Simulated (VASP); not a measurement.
A run of VASP 6.6.1 is set up as follows.

INCAR

```
ALGO = Normal
EDIFF = 1E-7
ENCUT = 520
GGA = PE
ISIF = 2
ISMEAR = 0
LASPH = T
LCHARG = F
LREAL = F
LWAVE = F
NBANDS = 48
NELM = 80
PREC = Accurate
SIGMA = 0.2
```

Contents of KPOINTS:

```
k-points
0
Gamma
  4 4 4
```

File POSCAR:

```
CoSi8Ni3
1.0
    5.4096442000      0.0000000000      0.0000000000
    0.0000000000      5.4096442000      0.0000000000
    0.0000000000      0.0000000000      5.4096442000
Co Si Ni
1 8 3
Direct
    0.5000000000      0.5000000000      0.5000000000
    0.7480230000      0.2519770000      0.2519770000
    0.2519770000      0.2519770000      0.7480230000
    0.7480230000      0.7480230000      0.7480230000
    0.2519770000      0.7480230000      0.2519770000
    0.2519770000      0.7480230000      0.7480230000
    0.7480230000      0.7480230000      0.2519770000
    0.2519770000      0.2519770000      0.2519770000
    0.7480230000      0.2519770000      0.7480230000
    0.5000000000      0.0000000000      0.0000000000
    0.0000000000      0.0000000000      0.5000000000
    0.0000000000      0.5000000000      0.0000000000
```

Potentials or basis: VASP PAW PBE potentials, release 64 (Co, Si, Ni).

Run with:

```sh
$ cat potpaw_PBE.64/Co/POTCAR potpaw_PBE.64/Si/POTCAR potpaw_PBE.64/Ni/POTCAR > POTCAR
$ mpirun -np 1 vasp_std > vasp.out
```

Task: What does it give for the pressure?

Result: 0.3 GPa.

Task: What does it give for the largest force?

Result: 0.005 eV/Å.

Forces in eV/Å, atoms in the order of the input:
```
Co   0.000  0.000  0.000
Si   0.003 -0.003 -0.003
Si  -0.003 -0.003  0.003
Si   0.003  0.003  0.003
Si  -0.003  0.003 -0.003
Si  -0.003  0.003  0.003
Si   0.003  0.003 -0.003
Si  -0.003 -0.003 -0.003
Si   0.003 -0.003  0.003
Ni   0.000  0.000  0.000
Ni   0.000  0.000  0.000
Ni   0.000  0.000  0.000
```

Caveat: the run has no spin polarisation. Spin polarisation is off, so any magnetic state and its effect on volume and gap are missing.

The PBE single point behind this (12 atoms in its input) took 1.8 min on one MPI rank of Intel Xeon Platinum 8259CL (Skylake/Cascade Lake). The host was shared with other jobs.
